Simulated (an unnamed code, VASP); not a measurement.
## Re: VASP beside the unnamed code

The input INCAR:

```
AGGAC = 1.0
AGGAX = 1.0
ALDAC = 0.0
ALDAX = 1.0
ALGO = Normal
EDIFF = 1E-6
ENCUT = 560
GGA = B5
GGA_COMPAT = False
ISIF = 2
ISMEAR = -1
LASPH = True
LCHARG = True
LELF = True
LREAL = False
LVHAR = True
LWAVE = False
NBANDS = 22
NELM = 120
PREC = Accurate
SIGMA = 0.1
```

KPOINTS

```
k-points
0
Gamma
  16 16 8
```

The input POSCAR:

```
Re
1.0
   -1.9171122288      1.5746027184      1.4053297267
    1.5746027184     -1.9171122288      1.4053297267
    3.5397610540      3.5397610540     -2.0326365224
Re
2
Direct
    0.9582632107      0.0417367893      1.0000000000
    0.7917367893      0.2082632107      0.5000000000
```

Input for the unnamed code:

```yaml
crystal:
  lattice:
    - [-1.9171122288, 1.5746027184, 1.4053297267]
    - [1.5746027184, -1.9171122288, 1.4053297267]
    - [3.539761054, 3.539761054, -2.0326365224]
  atoms:
    - { symbol: Re, position: [0.9582632107, 0.0417367893, 1.0] }
    - { symbol: Re, position: [0.7917367893, 0.2082632107, 0.5] }
hamiltonian:
  xc: blyp
  pseudopotentials:
    kind: paw
    paw:
      Re: "pseudopotentials/Re.paw"
basis:
  ecutwfc: 420
  fft_grid_basis: typed
kpoints:
  mp_grid: { grid: [16, 16, 8], shift: [0, 0, 0] }
magnetization:
  spin_polarized: false
scf:
  occupations: { method: fermi_dirac, width: 0.1 }
  lower_state_search: "off"
output:
  stress: true
  write_density: true
  write_potential: true
  elf: true
  volumetric_format: npy
```

Alike in both runs: task single point; functional BLYP; k mesh 16 × 16 × 8; occupations fermi-dirac, width 0.1 eV; no spin polarisation.

```csv
,VASP,unnamed code
version,VASP 6.6.1,unnamed code
potentials or method,"VASP PAW PBE potentials, release 64 (Re_sv_GW)","plane waves (420 eV) with PAW, scalar-relativistic"
plane-wave cutoff (eV),560,420
valence electrons in the cell,30,30
```

```tsv
	VASP	unnamed code	unnamed code less VASP
pressure (GPa)	-11.6	-11.6	+0.06
traceless stress, the component that is largest in VASP (GPa)	-0.35	-0.30	+0.052
```

VASP's potentials were made for PBE, not for BLYP. With one functional, cell and mesh, what is left measures potentials, basis and numerics.

Neither program's run includes spin-orbit coupling.
